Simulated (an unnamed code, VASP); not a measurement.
**One calculation of Be2S5, two programs**

```
Be S
1.0
     6.75763    0.03846   -1.15526
    -3.35072    5.92483    0.70213
    -1.59104    0.17986    9.82164
Be S
4 10
Direct
  0.05826 0.99255 0.02054
  0.55607 0.49266 0.02087
  0.05497 0.49452 0.01262
  0.55110 0.99292 0.00960
  0.20597 0.82915 0.98000
  0.23565 0.32424 0.04859
  0.73308 0.82548 0.04162
  0.71164 0.32879 0.99207
  0.35754 0.45584 0.61509
  0.06049 0.37188 0.44510
  0.92934 0.57794 0.46551
  0.45970 0.97919 0.57296
  0.16249 0.89543 0.40315
  0.59037 0.77276 0.55227
```

Change from the starting cell: cell x1, atoms moved at random (sigma 0.1 Å) and cell strained at random (1.5 %), then relaxed without symmetry.

Alike in both runs: functional PBE; k mesh 3 × 3 × 2; occupations gaussian, width 0.1 eV; no spin polarisation.

The unnamed code relaxed the structure, and its values are those at the end. VASP's run is a single point on that final structure, the one shown.

|  | VASP | unnamed code |
| --- | --- | --- |
| version | VASP 6.6.1 | unnamed code |
| potentials or method | VASP PAW PBE potentials, release 64 (Be, S) | scalar-relativistic, plane waves, PAW |
| plane-wave cutoff (eV) | 520 | 420 |
| valence electrons in the cell | 68 | 68 |

The unnamed code gave:

* gap on the k mesh at the Fermi level (eV): 2.53
* least direct gap on the mesh (eV): 2.57
* pressure (GPa): 0.0
* rms of the force components (eV/Å): 0.003

Estimate VASP's values.

gap on the k mesh at the Fermi level (eV): 2.58; least direct gap on the mesh (eV): 2.62; pressure (GPa): -0.2; rms of the force components (eV/Å): 0.050.

Cost of the runs:

- unnamed code: 199 s of wall time on 1 thread of an AMD EPYC 9R45 (Zen 5), started by `dft run input.yaml --threads 1 --pin off --max-ram 2560MiB --backend cpu --events-out ev --progress --plain --runs-dir out`.

Each run was timed once on a host shared with other jobs, which can slow it. The unnamed code's time covers its whole relaxation, of 31 steps. The unnamed code was a development build.
